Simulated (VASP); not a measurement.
A run of VASP 6.6.1:

INCAR

```
SYSTEM = KSiTe2
  PREC = Accurate
  ENCUT = 600
  EDIFF = 1E-6
  ISMEAR = 0
  SIGMA = 0.1
  LREAL = .FALSE.
  LASPH = .TRUE.
  NELM = 100
  ALGO = Normal
  ISIF = 3
  LWAVE = .FALSE.
  LCHARG = .FALSE.
  GGA = PE
  IBRION = 2
  NSW = 100
  EDIFFG = -0.01
```

Contents of KPOINTS:

```
Automatic mesh
0
G
  15 15 6
  0 0 0
```

POSCAR

```
KSiTe2
1.0
    4.1181060779      0.0000000000      0.0000000000
   -2.0590530390      3.5663844790      0.0000000000
    0.0000000000      0.0000000000      8.3324462903
K Si Te
1 1 2
Direct
    0.0000000000      0.0000000000      0.5000000000
    0.0000000000      0.0000000000      0.0000000000
    0.6666666667      0.3333333333      0.8141095447
    0.3333333333      0.6666666667      0.1858904553
```

Potentials or basis: VASP PAW PBE potentials, release 64 (K_sv, Si, Te).

The run is started by

```sh
$ cat potpaw_PBE.64/K_sv/POTCAR potpaw_PBE.64/Si/POTCAR potpaw_PBE.64/Te/POTCAR > POTCAR
$ mpirun -np 1 vasp_std > vasp.out
```

Hardware: 1 thread of Intel(R) Xeon(R) 6975P-C (Granite Rapids), with other jobs on the host.

Question: Estimate the wall time of this run.

Answer: It took 5.7 min on 1 thread of Intel(R) Xeon(R) 6975P-C (Granite Rapids) (shared host), peak memory 0.58 GiB. Counts: scf iterations 31, k points 146, ion steps 6.
